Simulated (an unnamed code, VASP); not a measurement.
# MnCo2N2 in VASP and in the unnamed code

```
Mn Co N
1.0
     2.87792    0.00000    0.00000
    -1.43896    2.49235    0.00000
     0.00000    0.00000    6.45261
Mn Co N
1 2 2
Direct
  0.00000 0.00000 0.50000
  0.66667 0.33333 0.16436
  0.33333 0.66667 0.83564
  0.66667 0.33333 0.69536
  0.33333 0.66667 0.30464
```

Alike in both runs: task single point; functional PBE; k mesh 12 × 12 × 6; occupations gaussian, width 0.1 eV; collinear spin.

|  | VASP | unnamed code |
| --- | --- | --- |
| version | VASP 6.6.1 | unnamed code |
| potentials or method | VASP PAW PBE potentials, release 64 (Mn_pv, Co, N) | scalar-relativistic, plane waves, PAW |
| plane-wave cutoff (eV) | 520 | 420 |
| valence electrons in the cell | 41 | 59 |

```csv
,VASP,unnamed code,unnamed code less VASP
gap on the k mesh at the Fermi level (eV),none,none,-
pressure (GPa),-2.2,-2.5,-0.32
"traceless stress, the component that is largest in VASP (GPa)",-0.11,0.11,+0.227
rms of the force components (eV/Å),0.030,0.035,+0.0050
net moment per atom (μB),0.74,0.75,+0.004
size of the moment on the site where the two differ most (μB),2.79,2.57,-0.222
```

Site moments also hang on the region over which each program counts them. Atom by atom the forces differ by 0.009 eV/Å (rms over components). A gap of «none» marks a metal or a gap that the smearing closes. With one functional, cell and mesh, what is left measures potentials, basis and numerics. VASP's potentials hold 41 valence electrons a cell and the unnamed code's 59, so a difference there can come from the potentials and not from the codes. The unnamed code's warnings: seeded moment not kept.

Time and hardware:

- unnamed code: 77 s of wall time on 1 thread of an Arm Neoverse N1, started by `dft run input.yaml --threads 1 --pin off --max-ram 2560MiB --backend cpu --events-out ev --progress --plain --runs-dir out`.

Each run was timed once on a shared host, so it is rough. A time includes anything else that the run computed. The unnamed code was a development build. These times show the scale of the cost.
